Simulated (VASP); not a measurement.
# HgTe (Fm-3m) in VASP: further runs

HgTe is run at these levels: PBEsol; tasks: single point.

Everything below comes from runs of VASP 6.6.1. Logs are shortened: lines on timing, memory, paths and dates and some standing lists are left out, and cuts for length are marked.

### Step 1. The cell of the first run

Symmetry: Fm-3m, No. 225, cubic system. Conventional cell: a = 5.839 Å, b = 5.839 Å, c = 5.839 Å, α = 90.00°, β = 90.00°, γ = 90.00°. Within 3.8 Å of Hg (site symmetry m-3m) lie 6 Te at 2.92 Å. Te (site symmetry m-3m) has 6 Hg at 2.92 Å within 3.8 Å.

### Step 2. Single point, PBEsol (Mg replaced by Hg, lengths x 0.981, strained)

File INCAR:

```
PREC = Accurate ; ENCUT = 500
EDIFF = 1E-6 ; ISMEAR = 0
SIGMA = 0.1 ; LREAL = F
LASPH = T ; NELM = 120
ALGO = Normal ; ISIF = 2
LWAVE = F ; LCHARG = F
GGA = PS ; NBANDS = 16
GGA_COMPAT = F
```

File KPOINTS:

```
Automatic mesh
0
Gamma
  6 6 6
```

File POSCAR:

```
HgTe
1.0
    0.0000000000      2.9192664361      2.9192664361
    2.9192664361      0.0000000000      2.9192664361
    2.9192664361      2.9192664361      0.0000000000
Hg Te
1 1
Direct
    0.0000000000      0.0000000000      0.0000000000
    0.5000000000      0.5000000000      0.5000000000
```

Potentials or basis: VASP PAW PBE potentials, release 64 (Hg, Te).

Launch:

```bash
cat potpaw_PBE.64/Hg/POTCAR potpaw_PBE.64/Te/POTCAR > POTCAR
mpirun -np 1 vasp_std > vasp.out
```

OUTCAR:

```text
PREC = Accurate
   ENCUT = 500
   EDIFF = 1E-6
   ISMEAR = 0
   LREAL = F
   LASPH = T
   NELM = 120
   ISIF = 2
   GGA = PS

 ion  position               nearest neighbor table
   1  0.000  0.000  0.000-   2 2.92   2 2.92   2 2.92   2 2.92   2 2.92   2 2.92
   2  0.500  0.500  0.500-   1 2.92   1 2.92   1 2.92   1 2.92   1 2.92   1 2.92

  LATTYP: Found a face centered cubic cell.
 ALAT       =     5.8385328722

  Lattice vectors:

 A1 = (   0.0000000000,   2.9192664361,   2.9192664361)
 A2 = (   2.9192664361,   0.0000000000,   2.9192664361)
 A3 = (   2.9192664361,   2.9192664361,   0.0000000000)

Analysis of symmetry for initial positions (statically):
=====================================================================
 Subroutine PRICEL returns:
 Original cell was already a primitive cell.

 Routine SETGRP: Setting up the symmetry group for a
 face centered cubic supercell.

 Subroutine GETGRP returns: Found 48 space group operations
 (whereof 48 operations were pure point group operations)
 out of a pool of 48 trial point group operations.

The static configuration has the point symmetry O_h .

Analysis of symmetry for dynamics (positions and initial velocities):
=====================================================================
 Subroutine PRICEL returns:
 Original cell was already a primitive cell.

 Routine SETGRP: Setting up the symmetry group for a
 face centered cubic supercell.

 Subroutine GETGRP returns: Found 48 space group operations
 (whereof 48 operations were pure point group operations)
 out of a pool of 48 trial point group operations.

The dynamic configuration has the point symmetry O_h .

 Subroutine INISYM returns: Found 48 space group operations
 (whereof 48 operations are pure point group operations),
 and found     1 'primitive' translations

----------------------------------------------------------------------------------------

                                     Primitive cell

  volume of cell :      49.7567

  direct lattice vectors                    reciprocal lattice vectors
     0.000000000  2.919266436  2.919266436    -0.171275905  0.171275905  0.171275905
     2.919266436  0.000000000  2.919266436     0.171275905 -0.171275905  0.171275905
     2.919266436  2.919266436  0.000000000     0.171275905  0.171275905 -0.171275905

  length of vectors
     4.128466186  4.128466186  4.128466186     0.296658569  0.296658569  0.296658569

  position of ions in fractional coordinates (direct lattice)
     0.000000000  0.000000000  0.000000000
     0.500000000  0.500000000  0.500000000

  ion indices of the primitive-cell ions
   primitive index   ion index
                 1           1
                 2           2

----------------------------------------------------------------------------------------

 KPOINTS: Automatic mesh

Automatic generation of k-mesh.
 Grid dimensions read from file:
 generate k-points for:    6    6    6

 Generating k-lattice:

  Cartesian coordinates                     Fractional coordinates (reciprocal lattice)
    -0.028545984  0.028545984  0.028545984     0.166666667  0.000000000  0.000000000
     0.028545984 -0.028545984  0.028545984     0.000000000  0.166666667  0.000000000
     0.028545984  0.028545984 -0.028545984     0.000000000  0.000000000  0.166666667

  Length of vectors
     0.049443095  0.049443095  0.049443095

  Shift w.r.t. Gamma in fractional coordinates (k-lattice)
     0.000000000  0.000000000  0.000000000

 Subroutine IBZKPT returns following result:
 ===========================================

 Found     16 irreducible k-points:

 Following reciprocal coordinates:
            Coordinates               Weight
  0.000000  0.000000  0.000000      1.000000
  0.166667  0.000000  0.000000      8.000000
  0.333333  0.000000  0.000000      8.000000
  0.500000  0.000000  0.000000      4.000000
  0.166667  0.166667  0.000000      6.000000
  0.333333  0.166667  0.000000     24.000000
[... 8 lines left out ...]
 -0.333333  0.333333  0.166667     24.000000
 -0.333333  0.500000  0.166667     12.000000
   k-points           NKPTS =     16   k-points in BZ     NKDIM =     16   number of bands    NBANDS=     16
   number of dos      NEDOS =    301   number of ions     NIONS =      2
   total plane-waves  NPLWV =  27000
   dimension x,y,z NGX =    30 NGY =   30 NGZ =   30
   dimension x,y,z NGXF=    60 NGYF=   60 NGZF=   60
   ions per type =               1   1
   NGX,Y,Z   is equivalent  to a cutoff of  12.08, 12.08, 12.08 a.u.
   NGXF,Y,Z  is equivalent  to a cutoff of  24.16, 24.16, 24.16 a.u.
 SYSTEM =  unknown system
   PREC   = accura    normal or accurate (medium, high low for compatibility)
   ISTART =      0    job   : 0-new  1-cont  2-samecut
   ICHARG =      2    charge: 1-file 2-atom 10-const
   ISPIN  =      1    spin polarized calculation?
   LNONCOLLINEAR =      F non collinear calculations
   LSORBIT =      F    spin-orbit coupling
   LASPH  =      T    aspherical Exc in radial PAW
   ENCUT  =  500.0 eV  36.75 Ry    6.06 a.u.   7.53  7.53  7.53*2*pi/ulx,y,z
   NELM   =    120;   NELMIN=  2; NELMDL= -5     # of ELM steps
   EDIFF  = 0.1E-05   stopping-criterion for ELM
   LREAL  =      F    real-space projection
   EDIFFG = 0.1E-04   stopping-criterion for IOM
   NSW    =      0    number of steps for IOM
   IBRION =     -1    ionic relax: 0-MD 1-quasi-New 2-CG
   NFREE  =      0    steps in history (QN), initial steepest desc. (CG)
   ISIF   =      2    stress and relaxation
   ISYM   =      2    0-nonsym 1-usesym 2-fastsym
   POTIM  = 0.5000    time-step for ionic-motion
   TEBEG  =    0.0;   TEEND  =   0.0 temperature during run
   PSTRESS=    0.0 pullay stress
   NELECT =      18.0000    total number of electrons
   NUPDOWN=      -1.0000    fix difference up-down
   EMIN   =  10.00;   EMAX   =-10.00  energy-range for DOS
   EFERMI =   0.00;   METHOD = LEGACY
   ISMEAR =     0;   SIGMA  =   0.10  broadening in eV -4-tet -1-fermi 0-gaus
   EFERMI_NEDOS =   21; number of points for ismear=-14 and -15
   IALGO  =     38    algorithm
   IMIX   =      4    mixing-type and parameters
     AMIX     =   0.40;   BMIX     =  1.00
     AMIX_MAG =   1.60;   BMIX_MAG =  1.00
  volume/ion in A,a.u.               =      24.88       167.89
  Fermi-wavevector in a.u.,A,eV,Ry     =   1.166492  2.204351 18.513511  1.360705
  Thomas-Fermi vector in A             =   2.303005
   LORBIT       =      0    0 simple, 1 ext, 2 COOP (PROOUT), +10 PAW based schemes
   GGA     = PS    functional components
   LHFCALC =     F    Hartree Fock is set to
   AEXX    =    0.0000 exact exchange contribution
   IVDW    =     0    specifies the selected vdW correction
   LEPSILON=     F    determine dielectric tensor
   LRPA    =     F    only Hartree local field effects (RPA)
 non-spin polarized calculation
 Gauss-broadening in eV      SIGMA  =   0.10
  energy-cutoff  :      500.00
  volume of cell :       49.76
 maximum number of plane-waves:      1283
   NGX = 15   NGY = 15   NGZ = 15

 number of electron      17.9999997 magnetization

 Free energy of the ion-electron system (eV)
  ---------------------------------------------------
  ext. energy  EPLUGINS =         0.00000000
  ---------------------------------------------------
  free energy    TOTEN  =        -4.16462757 eV

  energy without entropy =       -4.15709535  energy(sigma->0) =       -4.16086146

 E-fermi :   5.9758     XC(G=0): -10.6758

 val. band max:        5.8376739582   @ k =   0.3333   0.0000   0.0000
 cond. band min:       5.9920794030   @ k =  -0.3333   0.1667   0.0000
 fundamental gap:      0.1544054448
 Fermi energy:         5.9757626669

 k-point     1 :       0.0000    0.0000    0.0000
  band No.  band energies     occupation
      1      -7.2698      2.00000
      2      -1.4212      2.00000
      3      -1.4212      2.00000
      4      -1.3556      2.00000
      5      -1.3556      2.00000
      6      -1.3556      2.00000
[... 8 lines left out ...]
     15      13.8467      0.00000
     16      13.8467      0.00000

 k-point     2 :       0.1667    0.0000    0.0000
  band No.  band energies     occupation
      1      -6.9701      2.00000
      2      -1.5486      2.00000
      3      -1.5486      2.00000
      4      -1.4154      2.00000
      5      -1.3015      2.00000
      6      -1.3015      2.00000
[... 8 lines left out ...]
     15      14.2335      0.00000
     16      14.2335      0.00000

 k-point     3 :       0.3333    0.0000    0.0000
  band No.  band energies     occupation
      1      -6.1891      2.00000
      2      -1.7923      2.00000
      3      -1.7923      2.00000
      4      -1.7408      2.00000
      5      -1.1774      2.00000
      6      -1.1774      2.00000
[... 8 lines left out ...]
     15      15.5771      0.00000
     16      15.5771      0.00000

 k-point     4 :       0.5000    0.0000    0.0000
  band No.  band energies     occupation
      1      -5.6025      2.00000
      2      -2.2454      2.00000
      3      -1.9051      2.00000
      4      -1.9051      2.00000
      5      -1.1127      2.00000
      6      -1.1127      2.00000
[... 8 lines left out ...]
     15      16.9933      0.00000
     16      16.9933      0.00000

 k-point     5 :       0.1667    0.1667    0.0000
  band No.  band energies     occupation
      1      -6.8909      2.00000
      2      -1.7129      2.00000
      3      -1.4088      2.00000
      4      -1.3872      2.00000
      5      -1.3051      2.00000
      6      -1.3051      2.00000
[... 8 lines left out ...]
     15      15.9699      0.00000
     16      15.9699      0.00000

 k-point     6 :       0.3333    0.1667    0.0000
  band No.  band energies     occupation
      1      -6.3343      2.00000
      2      -1.8871      2.00000
      3      -1.5436      2.00000
      4      -1.4920      2.00000
      5      -1.2193      2.00000
      6      -1.1638      2.00000
[... 8 lines left out ...]
     15      16.2050      0.00000
     16      16.7248      0.00000

 k-point     7 :       0.5000    0.1667    0.0000
  band No.  band energies     occupation
      1      -5.7037      2.00000
      2      -1.9430      2.00000
      3      -1.7727      2.00000
      4      -1.6707      2.00000
      5      -1.1059      2.00000
      6      -1.0928      2.00000
[... 8 lines left out ...]
     15      17.2095      0.00000
     16      17.7516      0.00000

 k-point     8 :      -0.3333    0.1667    0.0000
  band No.  band energies     occupation
      1      -5.8354      2.00000
      2      -2.0126      2.00000
      3      -1.8561      2.00000
      4      -1.5358      2.00000
      5      -1.1559      2.00000
      6      -1.0779      2.00000
[... 8 lines left out ...]
     15      15.4408      0.00000
     16      17.4960      0.00000

 k-point     9 :      -0.1667    0.1667    0.0000
  band No.  band energies     occupation
      1      -6.5283      2.00000
      2      -1.7483      2.00000
      3      -1.7226      2.00000
      4      -1.4417      2.00000
      5      -1.2619      2.00000
      6      -1.1827      2.00000
[... 8 lines left out ...]
     15      15.1822      0.00000
     16      16.4623      0.00000

 k-point    10 :       0.3333    0.3333    0.0000
  band No.  band energies     occupation
      1      -6.1712      2.00000
      2      -1.6669      2.00000
      3      -1.5138      2.00000
      4      -1.3181      2.00000
      5      -1.1361      2.00000
      6      -1.1361      2.00000
[... 8 lines left out ...]
     15      17.8649      0.00000
     16      18.7248      0.00000

 k-point    11 :       0.5000    0.3333    0.0000
  band No.  band energies     occupation
      1      -5.8591      2.00000
      2      -1.5525      2.00000
      3      -1.4626      2.00000
      4      -1.2854      2.00000
      5      -1.0448      2.00000
      6      -0.8102      2.00000
[... 8 lines left out ...]
     15      17.7632      0.00000
     16      19.0275      0.00000

 k-point    12 :      -0.3333    0.3333    0.0000
  band No.  band energies     occupation
      1      -5.6687      2.00000
      2      -1.7412      2.00000
      3      -1.7151      2.00000
      4      -1.3541      2.00000
      5      -1.0858      2.00000
      6      -0.8307      2.00000
[... 8 lines left out ...]
     15      15.7534      0.00000
     16      18.7065      0.00000

 k-point    13 :       0.5000    0.5000    0.0000
  band No.  band energies     occupation
      1      -5.9210      2.00000
      2      -1.5656      2.00000
      3      -1.2830      2.00000
      4      -1.0040      2.00000
      5      -1.0040      2.00000
      6      -0.1622      2.00000
[... 8 lines left out ...]
     15      18.9465      0.00000
     16      19.1413      0.00000

 k-point    14 :       0.5000    0.3333    0.1667
  band No.  band energies     occupation
      1      -5.9059      2.00000
      2      -1.7862      2.00000
      3      -1.6620      2.00000
      4      -1.4858      2.00000
      5      -1.1254      2.00000
      6      -1.0183      2.00000
[... 8 lines left out ...]
     15      17.6378      0.00000
     16      17.8006      0.00000

 k-point    15 :      -0.3333    0.3333    0.1667
  band No.  band energies     occupation
      1      -5.6686      2.00000
      2      -1.8271      2.00000
      3      -1.5459      2.00000
      4      -1.4496      2.00000
      5      -1.0609      2.00000
      6      -0.7861      2.00000
[... 8 lines left out ...]
     15      16.3588      0.00000
     16      18.6695      0.00000

 k-point    16 :      -0.3333    0.5000    0.1667
  band No.  band energies     occupation
      1      -5.7520      2.00000
      2      -1.6131      2.00000
      3      -1.5083      2.00000
      4      -1.2676      2.00000
      5      -1.0040      2.00000
      6      -0.2849      2.00000
[... 8 lines left out ...]
     15      17.7872      0.00000
     16      19.1043      0.00000

------------------------ aborting loop because EDIFF is reached ----------------------------------------

  FORCE on cell =-STRESS in cart. coord.  units (eV):
  Direction    XX          YY          ZZ          XY          YZ          ZX
  --------------------------------------------------------------------------------------
  -------------------------------------------------------------------------------------
  Total        2.0409976      2.0409976      2.0409976      0.0000000      0.0000000     -0.0000000
  in kB       65.7206549     65.7206549     65.7206549      0.0000000      0.0000000     -0.0000000
  external PRESSURE =      65.7206549 kB  Pullay stress =       0.0000000 kB

 VOLUME and BASIS-vectors are now :
 -----------------------------------------------------------------------------
  energy-cutoff  :      500.00
  volume of cell :       49.76
      direct lattice vectors                 reciprocal lattice vectors
     0.000000000  2.919266436  2.919266436    -0.171275905  0.171275905  0.171275905
     2.919266436  0.000000000  2.919266436     0.171275905 -0.171275905  0.171275905
     2.919266436  2.919266436  0.000000000     0.171275905  0.171275905 -0.171275905

 POSITION                                       TOTAL-FORCE (eV/Angst)
 -----------------------------------------------------------------------------------
      0.00000      0.00000      0.00000        -0.000000     -0.000000     -0.000000
      2.91927      2.91927      2.91927         0.000000      0.000000      0.000000
 -----------------------------------------------------------------------------------
    total drift:                               -0.000000      0.000000      0.000000

  FREE ENERGIE OF THE ION-ELECTRON SYSTEM (eV)
  ---------------------------------------------------
  free  energy   TOTEN  =        -4.1646275742 eV

  energy  without entropy=       -4.1570953507  energy(sigma->0) =       -4.16086146
```

Wall time 9.4 s (1 thread of AMD EPYC 7R43 (Zen 3), shared host); peak memory 0.14 GiB.

What came out:

```
Free energy            : -4.1646 eV
Pressure               : 6.6 GPa
Band gap on the k mesh : zero (bands 9 and 10 overlap by 3.28 eV)
```

Caveat: the cell differs from its parent crystal (Mg replaced by Hg, lengths x 0.981, strained); the cell stands under pressure; the PAW data sets were made with another functional, which shifts forces and pressure a little; spin-orbit coupling is left out, which moves the levels of the heavy elements.

(Part 1 of 2 ends here.)

The gap in the log of VASP goes by the Fermi energy; the results here count the filled bands.